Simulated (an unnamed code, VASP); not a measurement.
**Two plane-wave programs on CuO**

INCAR

```
ALGO = Normal ; EDIFF = 1E-8
ENCUT = 520 ; ISIF = 2
ISMEAR = -1 ; ISPIN = 2
KPAR = 8 ; LASPH = True
LCHARG = False ; LEFG = True
LMAXMIX = 4 ; LORBIT = 11
LREAL = False ; LWAVE = False
MAGMOM = 1 1 0 0 ; NBANDS = 29
NELM = 150 ; PREC = Accurate
SIGMA = 0.05
```

The input KPOINTS:

```
k-points
0
Gamma
  16 16 9
```

File POSCAR:

```
CuO
1.0
    2.0498977348     -2.0222686959      0.0000000000
    2.0498977348      2.0222686959      0.0000000000
   -0.0245657288      0.0000000000      5.1763391994
Cu O
2 2
Direct
    0.5000000000      0.0000000000      0.5000000000
    0.0000000000      0.5000000000      0.0000000000
    0.9983760950      0.0016239050      0.2500000000
    0.0016239050      0.9983760950      0.7500000000
```

Input for the unnamed code:

```yaml
crystal:
  lattice:
    - [2.0498977348, -2.0222686959, 0.0]
    - [2.0498977348, 2.0222686959, 0.0]
    - [-0.0245657288, 0.0, 5.1763391994]
  atoms:
    - { symbol: Cu, position: [0.5, 0.0, 0.5], spin: 1.0 }
    - { symbol: Cu, position: [0.0, 0.5, 0.0], spin: 1.0 }
    - { symbol: O, position: [0.998376095, 0.001623905, 0.25] }
    - { symbol: O, position: [0.001623905, 0.998376095, 0.75] }
magnetization:
  spin_polarized: true
kpoints:
  mp_grid: { grid: [16, 16, 9] }
scf:
  occupations: { method: fermi_dirac, width: 0.05 }
hamiltonian:
  xc: lda
  pseudopotentials: { kind: paw }
output:
  forces: true
  stress: true
  populations: true
  efg:
    quadrupole_moments_barn: { Cu: -0.22, O: -0.02558 }
    contact_densities: true
  write_density: true
  write_potential: true
  elf: true
  volumetric_format: npy
```

Alike in both runs: task electric field gradients; functional LDA; k mesh 16 × 16 × 9; occupations fermi-dirac, width 0.05 eV; collinear spin.

|  | VASP | unnamed code |
| --- | --- | --- |
| version | VASP 6.6.1 | unnamed code |
| potentials or method | VASP PAW LDA potentials, release 64 (Cu, O) | plane-wave PAW, scalar-relativistic |
| plane-wave cutoff (eV) | 520 | 420 |
| valence electrons in the cell | 34 | 50 |

The unnamed code gave:

```
pressure (GPa)                                                : -8.5
traceless stress, the component that is largest in VASP (GPa) : -3.89
rms of the force components (eV/Å)                            : 0.005
net moment per atom (μB)                                      : 0.00
size of Vzz on the site where it differs most (V/Å²)          : 12.6
```

Question: Estimate VASP's values.

Answer: Pressure (GPa): -7.7; traceless stress, the component that is largest in VASP (GPa): -3.55; rms of the force components (eV/Å): 0.005; net moment per atom (μB): 0.00; size of Vzz on the site where it differs most (V/Å²): 18.5.

LDA's correlation is that of Perdew and Zunger in VASP and of Perdew and Wang (1992) in the unnamed code. Atom by atom the forces differ by 0.000 eV/Å (rms over components). VASP's potentials hold 34 valence electrons a cell and the unnamed code's 50, so a difference there can come from the potentials and not from the codes. The unnamed code's warnings: seeded moment not kept.

Run times:

- unnamed code: 23 s of wall time on 4 threads of an Intel Xeon 6975P-C (Granite Rapids), started by `dft run input.yaml --threads 4 --pin off --max-ram 8192MiB --backend cpu --events-out ev --progress --plain --runs-dir out`.

Each time is that of a single run on a host shared with other jobs, which can slow it. A time includes anything else that the run computed. The unnamed code was a development build. These times show the scale of the cost.
